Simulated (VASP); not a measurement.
A run of VASP 6.6.1 is set up as follows.

The input INCAR:

```
SYSTEM = F
ALGO = Normal ; EDIFF = 1E-6
ENCUT = 520 ; GGA = PE
ISIF = 2 ; ISMEAR = 1
LASPH = .TRUE. ; LCHARG = .FALSE.
LREAL = .FALSE. ; LWAVE = .FALSE.
NBANDS = 10 ; NELM = 100
PREC = Accurate ; SIGMA = 0.15
```

The input KPOINTS:

```
k-points
0
G
  18 18 18
  0 0 0
```

The input POSCAR:

```
F
1.0
   -1.3608131478      1.3608131478      1.3608131478
    1.3608131478     -1.3608131478      1.3608131478
    1.3608131478      1.3608131478     -1.3608131478
F
1
Direct
    0.0000000000      0.0000000000      0.0000000000
```

Potentials or basis: VASP PAW PBE potentials, release 64 (F).

Run with:

```bash
$ cat potpaw_PBE.64/F/POTCAR > POTCAR
$ mpirun -np 1 vasp_std > vasp.out
```

(1) What does it give for the band gap on the k mesh?

(2) What does it give for the pressure?

Results:

(1) zero (an odd number of electrons rules out a gap without spin polarisation).

(2) -0.9 GPa.

Caveat: an odd number of electrons without spin polarisation forces a metal; a magnetic or distorted state may lie lower.

Run time: the PBE single point behind this took 19 s of wall time on one MPI rank of Intel Xeon 8259CL. The host was shared with other jobs, which can slow a run.
